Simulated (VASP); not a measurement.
# Mg2SeS (an interface model) in VASP: single point with PBE

Aim: the single point of Mg2SeS (an interface model) with PBE.

All numbers are computed with VASP 6.6.1; they aren't measurements. Logs are shortened: lines on timing, memory, paths and dates and some standing lists are left out, and cuts for length are marked.

### 1 The cell of the first run

The cell holds layers of an interface, 16 atoms: a = 3.698 Å, b = 3.698 Å, c = 21.704 Å, α = 90.00°, β = 90.00°, γ = 90.00°.

### 2 Single point, PBE

Input file INCAR:

```
PREC = Accurate
ENCUT = 520
EDIFF = 1E-6
ISMEAR = 0
SIGMA = 0.03
LREAL = False
LASPH = True
NELM = 120
ALGO = Normal
ISIF = 2
LWAVE = False
LCHARG = False
GGA = PE
NBANDS = 46
GGA_COMPAT = False
```

Input file KPOINTS:

```
Automatic mesh
0
Gamma
  8 8 2
```

Input file POSCAR:

```
Mg2SeS
1.0
    3.6978695164      0.0000000000      0.0000000000
    0.0000000000      3.6978695164      0.0000000000
    0.0000000000      0.0000000000     21.7043146415
Mg S Se
8 4 4
Direct
    0.0000000000      0.0000000000      0.0017600035
    0.5000000000      0.5000000000      0.1203932347
    0.0000000000      0.0000000000      0.2410264162
    0.5000000000      0.5000000000      0.3596596474
    0.0000000000      0.0000000000      0.4829553964
    0.5000000000      0.5000000000      0.6171621763
    0.0000000000      0.0000000000      0.7442574746
    0.5000000000      0.5000000000      0.8784642545
    0.5000000000      0.5000000000      0.0005014281
    0.0000000000      0.0000000000      0.1210031259
    0.5000000000      0.5000000000      0.2404165250
    0.0000000000      0.0000000000      0.3609182228
    0.5000000000      0.5000000000      0.4864162379
    0.0000000000      0.0000000000      0.6150029989
    0.5000000000      0.5000000000      0.7464166520
    0.0000000000      0.0000000000      0.8750034130
```

Potentials or basis: VASP PAW PBE potentials, release 64 (Mg, S, Se).

Started as:

```
$ cat potpaw_PBE.64/Mg/POTCAR potpaw_PBE.64/S/POTCAR potpaw_PBE.64/Se/POTCAR > POTCAR
$ mpirun -np 1 vasp_std > vasp.out
```

OUTCAR:

```text
PREC = Accurate
   ENCUT = 520
   EDIFF = 1E-6
   ISMEAR = 0
   LREAL = False
   LASPH = True
   NELM = 120
   ISIF = 2
   GGA = PE

 ion  position               nearest neighbor table
   1  0.000  0.000  0.002-  10 2.59   9 2.61   9 2.61   9 2.61   9 2.61  16 2.75
   2  0.500  0.500  0.120-   9 2.60  11 2.61  10 2.61  10 2.61  10 2.61  10 2.61
   3  0.000  0.000  0.241-  12 2.60  10 2.61  11 2.61  11 2.61  11 2.61  11 2.61
   4  0.500  0.500  0.360-  11 2.59  12 2.61  12 2.61  12 2.61  12 2.61  13 2.75
   5  0.000  0.000  0.483-  13 2.62  13 2.62  13 2.62  13 2.62  12 2.65  14 2.87
   6  0.500  0.500  0.617-  14 2.62  14 2.62  14 2.62  14 2.62  15 2.81  13 2.84
[... 8 lines left out ...]
  15  0.500  0.500  0.746-   7 2.62   7 2.62   7 2.62   7 2.62   6 2.81   8 2.87
  16  0.000  0.000  0.875-   8 2.62   8 2.62   8 2.62   8 2.62   1 2.75   7 2.84

  LATTYP: Found a simple tetragonal cell.
 ALAT       =     3.6978695164
 C/A-ratio  =     5.8694106283

  Lattice vectors:

 A1 = (   3.6978695164,   0.0000000000,   0.0000000000)
 A2 = (   0.0000000000,   3.6978695164,   0.0000000000)
 A3 = (   0.0000000000,   0.0000000000,  21.7043146415)

Analysis of symmetry for initial positions (statically):
=====================================================================
 Subroutine PRICEL returns:
 Original cell was already a primitive cell.

 Routine SETGRP: Setting up the symmetry group for a
 simple tetragonal supercell.

 Subroutine GETGRP returns: Found 16 space group operations
 (whereof  8 operations were pure point group operations)
 out of a pool of 16 trial point group operations.

The static configuration has the point symmetry C_4v.
 The point group associated with its full space group is D_4h.

Analysis of symmetry for dynamics (positions and initial velocities):
=====================================================================
 Subroutine PRICEL returns:
 Original cell was already a primitive cell.

 Routine SETGRP: Setting up the symmetry group for a
 simple tetragonal supercell.

 Subroutine GETGRP returns: Found 16 space group operations
 (whereof  8 operations were pure point group operations)
 out of a pool of 16 trial point group operations.

The dynamic configuration has the point symmetry C_4v.
 The point group associated with its full space group is D_4h.

 Subroutine INISYM returns: Found 16 space group operations
 (whereof  8 operations are pure point group operations),
 and found     1 'primitive' translations

----------------------------------------------------------------------------------------

                                     Primitive cell

  volume of cell :     296.7900

  direct lattice vectors                    reciprocal lattice vectors
     3.697869516  0.000000000  0.000000000     0.270425983  0.000000000  0.000000000
     0.000000000  3.697869516  0.000000000     0.000000000  0.270425983  0.000000000
     0.000000000  0.000000000 21.704314642     0.000000000  0.000000000  0.046073788

  length of vectors
     3.697869516  3.697869516 21.704314642     0.270425983  0.270425983  0.046073788

  position of ions in fractional coordinates (direct lattice)
     0.000000000  0.000000000  0.001760004
     0.500000000  0.500000000  0.120393235
     0.000000000  0.000000000  0.241026416
     0.500000000  0.500000000  0.359659647
     0.000000000  0.000000000  0.482955396
     0.500000000  0.500000000  0.617162176
[... 8 lines left out ...]
     0.500000000  0.500000000  0.746416652
     0.000000000  0.000000000  0.875003413

  ion indices of the primitive-cell ions
   primitive index   ion index
                 1           1
                 2           2
                 3           3
                 4           4
                 5           5
                 6           6
[... 8 lines left out ...]
                15          15
                16          16

----------------------------------------------------------------------------------------

 KPOINTS: Automatic mesh

Automatic generation of k-mesh.
 Grid dimensions read from file:
 generate k-points for:    8    8    2

 Generating k-lattice:

  Cartesian coordinates                     Fractional coordinates (reciprocal lattice)
     0.033803248  0.000000000  0.000000000     0.125000000  0.000000000  0.000000000
     0.000000000  0.033803248  0.000000000     0.000000000  0.125000000  0.000000000
     0.000000000  0.000000000  0.023036894     0.000000000  0.000000000  0.500000000

  Length of vectors
     0.033803248  0.033803248  0.023036894

  Shift w.r.t. Gamma in fractional coordinates (k-lattice)
     0.000000000  0.000000000  0.000000000

 Subroutine IBZKPT returns following result:
 ===========================================

 Found     30 irreducible k-points:

 Following reciprocal coordinates:
            Coordinates               Weight
  0.000000  0.000000  0.000000      1.000000
  0.125000  0.000000  0.000000      4.000000
  0.250000  0.000000  0.000000      4.000000
  0.375000  0.000000  0.000000      4.000000
  0.500000  0.000000  0.000000      2.000000
  0.125000  0.125000  0.000000      4.000000
[... 16 lines left out ...]
  0.375000  0.125000  0.500000      8.000000
  0.500000  0.125000  0.500000      4.000000
 [... further k-points ...]
   k-points           NKPTS =     30   k-points in BZ     NKDIM =     30   number of bands    NBANDS=     46
   number of dos      NEDOS =    301   number of ions     NIONS =     16
   total plane-waves  NPLWV = 127008
   dimension x,y,z NGX =    28 NGY =   28 NGZ =  162
   dimension x,y,z NGXF=    56 NGYF=   56 NGZF=  324
   ions per type =               8   4   4
   NGX,Y,Z   is equivalent  to a cutoff of  12.59, 12.59, 12.41 a.u.
   NGXF,Y,Z  is equivalent  to a cutoff of  25.18, 25.18, 24.82 a.u.
 SYSTEM =  unknown system
   PREC   = accura    normal or accurate (medium, high low for compatibility)
   ISTART =      0    job   : 0-new  1-cont  2-samecut
   ICHARG =      2    charge: 1-file 2-atom 10-const
   ISPIN  =      1    spin polarized calculation?
   LNONCOLLINEAR =      F non collinear calculations
   LSORBIT =      F    spin-orbit coupling
   LASPH  =      T    aspherical Exc in radial PAW
   ENCUT  =  520.0 eV  38.22 Ry    6.18 a.u.   6.88  6.88 40.36*2*pi/ulx,y,z
   NELM   =    120;   NELMIN=  2; NELMDL= -5     # of ELM steps
   EDIFF  = 0.1E-05   stopping-criterion for ELM
   LREAL  =      F    real-space projection
   EDIFFG = 0.1E-04   stopping-criterion for IOM
   NSW    =      0    number of steps for IOM
   IBRION =     -1    ionic relax: 0-MD 1-quasi-New 2-CG
   NFREE  =      0    steps in history (QN), initial steepest desc. (CG)
   ISIF   =      2    stress and relaxation
   ISYM   =      2    0-nonsym 1-usesym 2-fastsym
   POTIM  = 0.5000    time-step for ionic-motion
   TEBEG  =    0.0;   TEEND  =   0.0 temperature during run
   PSTRESS=    0.0 pullay stress
   NELECT =      64.0000    total number of electrons
   NUPDOWN=      -1.0000    fix difference up-down
   EMIN   =  10.00;   EMAX   =-10.00  energy-range for DOS
   EFERMI =   0.00;   METHOD = LEGACY
   ISMEAR =     0;   SIGMA  =   0.03  broadening in eV -4-tet -1-fermi 0-gaus
   EFERMI_NEDOS =   21; number of points for ismear=-14 and -15
   IALGO  =     38    algorithm
   IMIX   =      4    mixing-type and parameters
     AMIX     =   0.40;   BMIX     =  1.00
     AMIX_MAG =   1.60;   BMIX_MAG =  1.00
  volume/ion in A,a.u.               =      18.55       125.18
  Fermi-wavevector in a.u.,A,eV,Ry     =   0.981714  1.855171 13.112789  0.963763
  Thomas-Fermi vector in A             =   2.112742
   LORBIT       =      0    0 simple, 1 ext, 2 COOP (PROOUT), +10 PAW based schemes
   GGA     = PE    functional components
   LHFCALC =     F    Hartree Fock is set to
   AEXX    =    0.0000 exact exchange contribution
   IVDW    =     0    specifies the selected vdW correction
   LEPSILON=     F    determine dielectric tensor
   LRPA    =     F    only Hartree local field effects (RPA)
 non-spin polarized calculation
 Gauss-broadening in eV      SIGMA  =   0.03
  energy-cutoff  :      520.00
  volume of cell :      296.79
 maximum number of plane-waves:      8032
 NGX is ok and might be reduce to    28
   NGX = 13   NGY = 13   NGZ = 81

 number of electron      64.0000005 magnetization

 Free energy of the ion-electron system (eV)
  ---------------------------------------------------
  ext. energy  EPLUGINS =         0.00000000
  ---------------------------------------------------
  free energy    TOTEN  =       -63.54077241 eV

  energy without entropy =      -63.54077241  energy(sigma->0) =      -63.54077241

 E-fermi :   3.9719     XC(G=0):  -9.6612

 val. band max:        3.7831336765   @ k =   0.0000   0.0000   0.0000
 cond. band min:       5.8638918526   @ k =   0.5000   0.5000   0.0000
 fundamental gap:      2.0807581761
 Fermi energy:         3.9718708088

 k-point     1 :       0.0000    0.0000    0.0000
  band No.  band energies     occupation
      1      -9.3068      2.00000
      2      -9.1356      2.00000
      3      -9.1023      2.00000
      4      -8.6499      2.00000
      5      -8.6149      2.00000
      6      -8.1031      2.00000
[... 36 lines left out ...]
     43       8.1654      0.00000
     44       8.9417      0.00000

 k-point     2 :       0.1250    0.0000    0.0000
  band No.  band energies     occupation
      1      -9.2048      2.00000
      2      -9.0397      2.00000
      3      -9.0075      2.00000
      4      -8.5738      2.00000
      5      -8.5398      2.00000
      6      -8.0576      2.00000
[... 36 lines left out ...]
     43       8.8520      0.00000
     44       9.5669      0.00000

 k-point     3 :       0.2500    0.0000    0.0000
  band No.  band energies     occupation
      1      -8.9184      2.00000
      2      -8.7749      2.00000
      3      -8.7443      2.00000
      4      -8.3768      2.00000
      5      -8.3443      2.00000
      6      -7.9622      2.00000
[... 976 lines left out ...]
     43       9.8715      0.00000
     44       9.8813      0.00000

 k-point    24 :       0.5000    0.1250    0.5000
  band No.  band energies     occupation
      1      -8.0952      2.00000
      2      -8.0952      2.00000
      3      -8.0229      2.00000
      4      -8.0229      2.00000
      5      -7.9801      2.00000
      6      -7.9801      2.00000
[... 36 lines left out ...]
     43       9.6923      0.00000
     44       9.6923      0.00000

 [... further k-points ...]

 [bands above 44 left out]

------------------------ aborting loop because EDIFF is reached ----------------------------------------

  FORCE on cell =-STRESS in cart. coord.  units (eV):
  Direction    XX          YY          ZZ          XY          YZ          ZX
  --------------------------------------------------------------------------------------
  -------------------------------------------------------------------------------------
  Total        8.8054685      8.8054685      1.0513334      0.0000000      0.0000000      0.0000000
  in kB       47.5350339     47.5350339      5.6754695      0.0000000      0.0000000      0.0000000
  external PRESSURE =      33.5818458 kB  Pullay stress =       0.0000000 kB

 VOLUME and BASIS-vectors are now :
 -----------------------------------------------------------------------------
  energy-cutoff  :      520.00
  volume of cell :      296.79
      direct lattice vectors                 reciprocal lattice vectors
     3.697869516  0.000000000  0.000000000     0.270425983  0.000000000  0.000000000
     0.000000000  3.697869516  0.000000000     0.000000000  0.270425983  0.000000000
     0.000000000  0.000000000 21.704314642     0.000000000  0.000000000  0.046073788

 POSITION                                       TOTAL-FORCE (eV/Angst)
 -----------------------------------------------------------------------------------
      0.00000      0.00000      0.03820         0.000000     -0.000000      0.002662
      1.84893      1.84893      2.61305         0.000000     -0.000000      0.001485
      0.00000      0.00000      5.23131         0.000000      0.000000     -0.001485
      1.84893      1.84893      7.80617         0.000000      0.000000     -0.002662
      0.00000      0.00000     10.48222         0.000000      0.000000     -0.005595
      1.84893      1.84893     13.39508         0.000000     -0.000000      0.004545
[... 8 lines left out ...]
      1.84893      1.84893     16.20046         0.000000     -0.000000     -0.000384
      0.00000      0.00000     18.99135         0.000000      0.000000      0.001257
 -----------------------------------------------------------------------------------
    total drift:                               -0.000000      0.000000      0.000007

  FREE ENERGIE OF THE ION-ELECTRON SYSTEM (eV)
  ---------------------------------------------------
  free  energy   TOTEN  =       -63.5407724098 eV

  energy  without entropy=      -63.5407724098  energy(sigma->0) =      -63.54077241
```

Run time: 4.8 min. Hardware: 1 thread of Oxide Virtual Turin-like, shared host; peak memory 0.53 GiB.

What came out:

- Free energy: -63.5408 eV
- Pressure: 3.4 GPa
- Largest force: 0.006 eV/Å
- Band gap on the k mesh: 2.08 eV (least direct gap 2.32 eV)

Forces in eV/Å, atoms in the order of the input:
```
Mg   0.000  0.000  0.003
Mg   0.000  0.000  0.001
Mg   0.000  0.000 -0.001
Mg   0.000  0.000 -0.003
Mg   0.000  0.000 -0.006
Mg   0.000  0.000  0.005
Mg   0.000  0.000 -0.005
Mg   0.000  0.000  0.006
S    0.000  0.000  0.004
S    0.000  0.000  0.000
S    0.000  0.000  0.000
S    0.000  0.000 -0.004
Se   0.000  0.000 -0.001
Se   0.000  0.000  0.000
Se   0.000  0.000  0.000
Se   0.000  0.000  0.001
```
